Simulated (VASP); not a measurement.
# ZnO (P6_3mc) in VASP: a series of runs

The runs below take ZnO through single point, with PBE-based screened hybrid with 15 % exact exchange, PBE-based global hybrid with 40 % exact exchange.

Everything below comes from runs of VASP 6.6.1. Logs are shortened: lines on timing, memory, paths and dates and some standing lists are left out, and cuts for length are marked.

## (1) The cell of the first run

It takes space group P6_3mc (No. 186, hexagonal). The conventional cell has a = 3.242 Å, b = 3.242 Å, c = 5.228 Å, α = 90.00°, β = 90.00°, γ = 120.00°. Zn (site symmetry 3m) has 4 O at 1.98 Å within 2.6 Å. O (site symmetry 3m) has 4 Zn at 1.98 Å within 2.6 Å.

## (2) Single point, PBE-based screened hybrid with 15 % exact exchange

File POSCAR:

```
ZnO
1.0
    3.2419811878      0.0000000000      0.0000000000
   -1.6209905939      2.8076380673      0.0000000000
    0.0000000000      0.0000000000      5.2276401338
Zn O
2 2
Direct
    0.3333333333      0.6666666667      0.0014489149
    0.6666666667      0.3333333333      0.5014489149
    0.3333333333      0.6666666667      0.3806510851
    0.6666666667      0.3333333333      0.8806510851
```

File INCAR.step1:

```
SYSTEM = ZnO
PREC = Accurate
ENCUT = 1000
EDIFF = 1E-5
ISMEAR = 0
SIGMA = 0.05
LREAL = .False.
LASPH = .True.
NELM = 120
ALGO = Normal
ISIF = 2
LWAVE = .True.
LCHARG = .False.
NBANDS = 26
GGA = PE
GGA_COMPAT = .False.
```

File INCAR.step2:

```
SYSTEM = ZnO
PREC = Accurate
ENCUT = 1000
EDIFF = 1E-6
ISMEAR = 0
SIGMA = 0.05
LREAL = .False.
LASPH = .True.
NELM = 120
ALGO = Normal
ISIF = 2
LWAVE = .False.
LCHARG = .False.
GGA = PE
LHFCALC = .True.
AEXX = 0.15
HFSCREEN = 0.3
PRECFOCK = Normal
NBANDS = 26
ISTART = 1
GGA_COMPAT = .False.
```

File KPOINTS:

```
Automatic mesh
0
Gamma
  4 4 4
  0 0 0
```

Potentials or basis: VASP PAW PBE potentials, release 64 (Zn, O_h).

Command:

```sh
cat potpaw_PBE.64/Zn/POTCAR potpaw_PBE.64/O_h/POTCAR > POTCAR
cp INCAR.step1 INCAR
mpirun -np 1 vasp_std > vasp.out
cp INCAR.step2 INCAR
mpirun -np 1 vasp_std > vasp.out
```

OUTCAR:

```text
SYSTEM = ZnO
   PREC = Accurate
   ENCUT = 1000
   EDIFF = 1E-6
   ISMEAR = 0
   LREAL = .False.
   LASPH = .True.
   NELM = 120
   ISIF = 2
   GGA = PE
   LHFCALC = .True.
   AEXX = 0.15
   HFSCREEN = 0.3
   PRECFOCK = Normal
   ISTART = 1

 ion  position               nearest neighbor table
   1  0.333  0.667  0.001-   4 1.98   4 1.98   4 1.98   3 1.98
   2  0.667  0.333  0.501-   3 1.98   3 1.98   3 1.98   4 1.98
   3  0.333  0.667  0.381-   2 1.98   2 1.98   2 1.98   1 1.98
   4  0.667  0.333  0.881-   1 1.98   1 1.98   1 1.98   2 1.98

  LATTYP: Found a hexagonal cell.
 ALAT       =     3.2419811878
 C/A-ratio  =     1.6124831796

  Lattice vectors:

 A1 = (   3.2419811878,   0.0000000000,   0.0000000000)
 A2 = (  -1.6209905939,   2.8076380673,   0.0000000000)
 A3 = (   0.0000000000,   0.0000000000,   5.2276401338)

Analysis of symmetry for initial positions (statically):
=====================================================================
 Subroutine PRICEL returns:
 Original cell was already a primitive cell.

 Routine SETGRP: Setting up the symmetry group for a
 hexagonal supercell.

 Subroutine GETGRP returns: Found 12 space group operations
 (whereof  6 operations were pure point group operations)
 out of a pool of 24 trial point group operations.

The static configuration has the point symmetry C_3v.
 The point group associated with its full space group is C_6v.

Analysis of symmetry for dynamics (positions and initial velocities):
=====================================================================
 Subroutine PRICEL returns:
 Original cell was already a primitive cell.

 Routine SETGRP: Setting up the symmetry group for a
 hexagonal supercell.

 Subroutine GETGRP returns: Found 12 space group operations
 (whereof  6 operations were pure point group operations)
 out of a pool of 24 trial point group operations.

The dynamic configuration has the point symmetry C_3v.
 The point group associated with its full space group is C_6v.

 Subroutine INISYM returns: Found 12 space group operations
 (whereof  6 operations are pure point group operations),
 and found     1 'primitive' translations

----------------------------------------------------------------------------------------

                                     Primitive cell

  volume of cell :      47.5836

  direct lattice vectors                    reciprocal lattice vectors
     3.241981188  0.000000000  0.000000000     0.308453363  0.178085632  0.000000000
    -1.620990594  2.807638067  0.000000000     0.000000000  0.356171264  0.000000000
     0.000000000  0.000000000  5.227640134     0.000000000  0.000000000  0.191290903

  length of vectors
     3.241981188  3.241981188  5.227640134     0.356171264  0.356171264  0.191290903

  position of ions in fractional coordinates (direct lattice)
     0.333333333  0.666666667  0.001448915
     0.666666667  0.333333333  0.501448915
     0.333333333  0.666666667  0.380651085
     0.666666667  0.333333333  0.880651085

  ion indices of the primitive-cell ions
   primitive index   ion index
                 1           1
                 2           2
                 3           3
                 4           4

----------------------------------------------------------------------------------------

 KPOINTS: Automatic mesh

Automatic generation of k-mesh.
 Grid dimensions read from file:
 generate k-points for:    4    4    4

 Generating k-lattice:

  Cartesian coordinates                     Fractional coordinates (reciprocal lattice)
     0.077113341  0.044521408  0.000000000     0.250000000  0.000000000  0.000000000
     0.000000000  0.089042816  0.000000000     0.000000000  0.250000000  0.000000000
     0.000000000  0.000000000  0.047822726     0.000000000  0.000000000  0.250000000

  Length of vectors
     0.089042816  0.089042816  0.047822726

  Shift w.r.t. Gamma in fractional coordinates (k-lattice)
     0.000000000  0.000000000  0.000000000

 Subroutine IBZKPT returns following result:
 ===========================================

 Found     12 irreducible k-points:

 Following reciprocal coordinates:
            Coordinates               Weight
  0.000000  0.000000  0.000000      1.000000
  0.250000 -0.000000  0.000000      6.000000
  0.500000 -0.000000  0.000000      3.000000
  0.250000  0.250000  0.000000      6.000000
  0.000000  0.000000  0.250000      2.000000
  0.250000 -0.000000  0.250000     12.000000
  0.500000 -0.000000  0.250000      6.000000
  0.250000  0.250000  0.250000     12.000000
  0.000000  0.000000  0.500000      1.000000
  0.250000 -0.000000  0.500000      6.000000
  0.500000 -0.000000  0.500000      3.000000
  0.250000  0.250000  0.500000      6.000000
   k-points           NKPTS =     12   k-points in BZ     NKDIM =     64   number of bands    NBANDS=     26
   number of dos      NEDOS =    301   number of ions     NIONS =      4
   total plane-waves  NPLWV =  69984
   dimension x,y,z NGX =    36 NGY =   36 NGZ =   54
   dimension x,y,z NGXF=    72 NGYF=   72 NGZF=  108
   ions per type =               2   2
   NGX,Y,Z   is equivalent  to a cutoff of  18.46, 18.46, 17.17 a.u.
   NGXF,Y,Z  is equivalent  to a cutoff of  36.92, 36.92, 34.35 a.u.
 SYSTEM =  ZnO
   PREC   = accura    normal or accurate (medium, high low for compatibility)
   ISTART =      1    job   : 0-new  1-cont  2-samecut
   ICHARG =      0    charge: 1-file 2-atom 10-const
   ISPIN  =      1    spin polarized calculation?
   LNONCOLLINEAR =      F non collinear calculations
   LSORBIT =      F    spin-orbit coupling
   LASPH  =      T    aspherical Exc in radial PAW
   ENCUT  = 1000.0 eV  73.50 Ry    8.57 a.u.   8.36  8.36 13.48*2*pi/ulx,y,z
   NELM   =    120;   NELMIN=  2; NELMDL=  0     # of ELM steps
   EDIFF  = 0.1E-05   stopping-criterion for ELM
   LREAL  =      F    real-space projection
   EDIFFG = 0.1E-04   stopping-criterion for IOM
   NSW    =      0    number of steps for IOM
   IBRION =     -1    ionic relax: 0-MD 1-quasi-New 2-CG
   NFREE  =      0    steps in history (QN), initial steepest desc. (CG)
   ISIF   =      2    stress and relaxation
   ISYM   =      3    0-nonsym 1-usesym 2-fastsym
   POTIM  = 0.5000    time-step for ionic-motion
   TEBEG  =    0.0;   TEEND  =   0.0 temperature during run
   PSTRESS=    0.0 pullay stress
   NELECT =      36.0000    total number of electrons
   NUPDOWN=      -1.0000    fix difference up-down
   EMIN   =  10.00;   EMAX   =-10.00  energy-range for DOS
   EFERMI =   0.00;   METHOD = LEGACY
   ISMEAR =     0;   SIGMA  =   0.05  broadening in eV -4-tet -1-fermi 0-gaus
   EFERMI_NEDOS =   21; number of points for ismear=-14 and -15
   IALGO  =     38    algorithm
   IMIX   =      1    mixing-type and parameters
     AMIX     =   0.40;   BMIX     =  1.00
     AMIX_MAG =   1.60;   BMIX_MAG =  1.00
  volume/ion in A,a.u.               =      11.90        80.28
  Fermi-wavevector in a.u.,A,eV,Ry     =   1.491729  2.818959 30.276433  2.225255
  Thomas-Fermi vector in A             =   2.604347
   LORBIT       =      0    0 simple, 1 ext, 2 COOP (PROOUT), +10 PAW based schemes
   GGA     = PE    functional components
   LHFCALC =     T    Hartree Fock is set to
   PRECFOCK=normal    Normal, Fast or Accurate (Low or Medium for compatibility)
   ENCUT4O =  -1.0   cutoff for four orbital integrals eV
   NKREDX  =     1    reduce k-point grid by
   NKREDY  =     1    reduce k-point grid by
   NKREDZ  =     1    reduce k-point grid by
   AEXX    =    0.1500 exact exchange contribution
   HFSCREEN=    0.3000 screening length (either q_TF or 0.3 A-1)
   HFSCREENC=   0.3000 screening length for correlation (either q_TF or 0.3 A-1)
   ENCUTFOCK=  -1.0 apply spherical cutoff to Coloumb kernel
   IVDW    =     0    specifies the selected vdW correction
   LEPSILON=     F    determine dielectric tensor
   LRPA    =     F    only Hartree local field effects (RPA)
 non-spin polarized calculation
 Gauss-broadening in eV      SIGMA  =   0.05
  energy-cutoff  :     1000.00
  volume of cell :       47.58
 maximum number of plane-waves:      3435
 NGX is ok and might be reduce to    36

 number of electron      36.0000001 magnetization

 Free energy of the ion-electron system (eV)
  ---------------------------------------------------
  ext. energy  EPLUGINS =         0.00000000
  ---------------------------------------------------
  free energy    TOTEN  =       -20.40789719 eV

  energy without entropy =      -20.40789719  energy(sigma->0) =      -20.40789719

 E-fermi :   1.1949     XC(G=0):  -9.8027

 val. band max:        0.8729595973   @ k =   0.0000   0.0000   0.0000
 cond. band min:       2.5215116407   @ k =   0.0000   0.0000   0.0000
 fundamental gap:      1.6485520434
 Fermi energy:         1.1949227832

 k-point     1 :       0.0000    0.0000    0.0000
  band No.  band energies     occupation
      1     -18.0321      2.00000
      2     -17.2981      2.00000
      3      -5.3610      2.00000
      4      -5.3610      2.00000
      5      -5.3229      2.00000
      6      -5.1646      2.00000
[... 18 lines left out ...]
     25      16.2224      0.00000
     26      16.2224      0.00000

 k-point     2 :       0.2500   -0.0000    0.0000
  band No.  band energies     occupation
      1     -17.7222      2.00000
      2     -17.1750      2.00000
      3      -5.5239      2.00000
      4      -5.2329      2.00000
      5      -5.2053      2.00000
      6      -5.0523      2.00000
[... 18 lines left out ...]
     25      15.4039      0.00000
     26      16.2608      0.00000

 k-point     3 :       0.5000   -0.0000    0.0000
  band No.  band energies     occupation
      1     -17.3337      2.00000
      2     -17.1091      2.00000
      3      -5.4924      2.00000
      4      -5.1480      2.00000
      5      -5.1058      2.00000
      6      -4.6989      2.00000
[... 224 lines left out ...]
 k-point    11 :       0.5000   -0.0000    0.5000
  band No.  band energies     occupation
      1     -17.2122      2.00000
      2     -17.2122      2.00000
      3      -5.5825      2.00000
      4      -5.5825      2.00000
      5      -4.8680      2.00000
      6      -4.8680      2.00000
[... 18 lines left out ...]
     25      15.7558      0.00000
     26      15.7558      0.00000

 k-point    12 :       0.2500    0.2500    0.5000
  band No.  band energies     occupation
      1     -17.2151      2.00000
      2     -17.2151      2.00000
      3      -5.4012      2.00000
      4      -5.4012      2.00000
      5      -5.0043      2.00000
      6      -5.0043      2.00000
[... 18 lines left out ...]
     25      16.3254      0.00000
     26      16.3254      0.00000

------------------------ aborting loop because EDIFF is reached ----------------------------------------

  FORCE on cell =-STRESS in cart. coord.  units (eV):
  Direction    XX          YY          ZZ          XY          YZ          ZX
  --------------------------------------------------------------------------------------
  -------------------------------------------------------------------------------------
  Total        1.0945148      1.0945148      1.0032183      0.0000000     -0.0000000      0.0000000
  in kB       36.8531773     36.8531773     33.7791522      0.0000000     -0.0000000      0.0000000
  external PRESSURE =      35.8285023 kB  Pullay stress =       0.0000000 kB

 VOLUME and BASIS-vectors are now :
 -----------------------------------------------------------------------------
  energy-cutoff  :     1000.00
  volume of cell :       47.58
      direct lattice vectors                 reciprocal lattice vectors
     3.241981188  0.000000000  0.000000000     0.308453363  0.178085632  0.000000000
    -1.620990594  2.807638067  0.000000000     0.000000000  0.356171264  0.000000000
     0.000000000  0.000000000  5.227640134     0.000000000  0.000000000  0.191290903

 POSITION                                       TOTAL-FORCE (eV/Angst)
 -----------------------------------------------------------------------------------
     -0.00000      1.87176      0.00757         0.000000     -0.000000     -0.005224
      1.62099      0.93588      2.62139        -0.000000      0.000000     -0.005224
     -0.00000      1.87176      1.98991        -0.000000      0.000000      0.005224
      1.62099      0.93588      4.60373        -0.000000      0.000000      0.005224
 -----------------------------------------------------------------------------------
    total drift:                                0.000000     -0.000000     -0.000800

  FREE ENERGIE OF THE ION-ELECTRON SYSTEM (eV)
  ---------------------------------------------------
  free  energy   TOTEN  =       -20.4078971892 eV

  energy  without entropy=      -20.4078971892  energy(sigma->0) =      -20.40789719
```

Run time: 2 h. Hardware: 1 thread of Intel Xeon Platinum 8259CL at 2.50GHz (Skylake/Cascade Lake), shared host; peak memory 0.41 GiB.

What came out:

```yaml
Free_energy: -20.4079 eV
Pressure: 3.6 GPa
Largest_force: 0.005 eV/Å
Band_gap_on_the_k_mesh: 1.65 eV
```

Forces on the atoms (eV/Å):
```
Zn   0.000  0.000 -0.005
Zn   0.000  0.000 -0.005
O    0.000  0.000  0.005
O    0.000  0.000  0.005
```

Levels at points of the mesh, in eV from the valence-band top:
| k point | band 15 | band 16 | band 17 | band 18 | band 19 | band 20 | band 21 | band 22 |
| --- | --- | --- | --- | --- | --- | --- | --- | --- |
| (0.00, 0.00, 0.00) | -0.82 | -0.08 | 0.00 | 0.00 | 1.65 | 6.25 | 9.27 | 14.00 |
| (0.50, 0.00, 0.00) | -2.97 | -2.33 | -1.35 | -0.86 | 6.81 | 7.79 | 8.49 | 9.71 |
| (0.00, 0.00, 0.50) | -0.41 | -0.41 | -0.41 | -0.41 | 4.35 | 4.35 | 11.15 | 11.15 |
| (0.50, 0.00, 0.50) | -1.56 | -1.56 | -1.43 | -1.43 | 6.63 | 6.63 | 9.60 | 9.60 |

Caveat: the k points lie up to 0.56 Å⁻¹ apart; the PAW data sets were made with another functional, which shifts forces and pressure a little.

## (3) Single point, PBE-based global hybrid with 40 % exact exchange

POSCAR is that of step 2.

File INCAR.step1:

```
ALGO = Normal
EDIFF = 1E-5
ENCUT = 1000
GGA = PE
GGA_COMPAT = F
ISIF = 2
ISMEAR = 0
LASPH = T
LCHARG = F
LREAL = F
LWAVE = T
NBANDS = 26
NELM = 120
PREC = Accurate
SIGMA = 0.05
```

File INCAR.step2:

```
AEXX = 0.4
ALGO = Normal
EDIFF = 1E-6
ENCUT = 1000
GGA = PE
GGA_COMPAT = F
ISIF = 2
ISMEAR = 0
ISTART = 1
LASPH = T
LCHARG = F
LHFCALC = T
LREAL = F
LWAVE = F
NBANDS = 26
NELM = 120
PREC = Accurate
PRECFOCK = Normal
SIGMA = 0.05
```

File KPOINTS:

```
k-points
0
Gamma
  4 4 4
```

Potentials or basis: VASP PAW PBE potentials, release 64 (Zn, O_h).

Command:

```sh
cat potpaw_PBE.64/Zn/POTCAR potpaw_PBE.64/O_h/POTCAR > POTCAR
cp INCAR.step1 INCAR
mpirun -np 1 vasp_std > vasp.out
cp INCAR.step2 INCAR
mpirun -np 1 vasp_std > vasp.out
```

Run time: 87 min. Hardware: 1 thread of Intel Xeon Platinum 8488C (Sapphire Rapids), shared host; peak memory 0.3 GiB.

It converged, with:

- Free energy: -27.7561 eV
- Pressure: -1.1 GPa
- Largest force: 0.016 eV/Å
- Band gap on the k mesh: 4.75 eV

Forces on the atoms (eV/Å):
```
Zn   0.000  0.000 -0.016
Zn   0.000  0.000 -0.016
O    0.000  0.000  0.016
O    0.000  0.000  0.016
```

Stress tensor (GPa, compression positive):
```
-0.85  0.00  0.00
 0.00 -0.85  0.00
 0.00  0.00 -1.46
```

Levels at points of the mesh, in eV from the valence-band top:
| k point | band 15 | band 16 | band 17 | band 18 | band 19 | band 20 | band 21 | band 22 |
| --- | --- | --- | --- | --- | --- | --- | --- | --- |
| (0.00, 0.00, 0.00) | -0.88 | -0.02 | 0.00 | 0.00 | 4.75 | 9.68 | 12.78 | 17.58 |
| (0.50, 0.00, 0.00) | -3.16 | -2.44 | -1.45 | -0.90 | 10.26 | 11.01 | 11.70 | 13.44 |
| (0.00, 0.00, 0.50) | -0.43 | -0.43 | -0.43 | -0.43 | 7.59 | 7.59 | 14.69 | 14.69 |
| (0.50, 0.00, 0.50) | -1.64 | -1.64 | -1.49 | -1.49 | 9.85 | 9.85 | 13.31 | 13.31 |

Caveat: the k points lie up to 0.56 Å⁻¹ apart; the PAW data sets were made with another functional, which shifts forces and pressure a little.
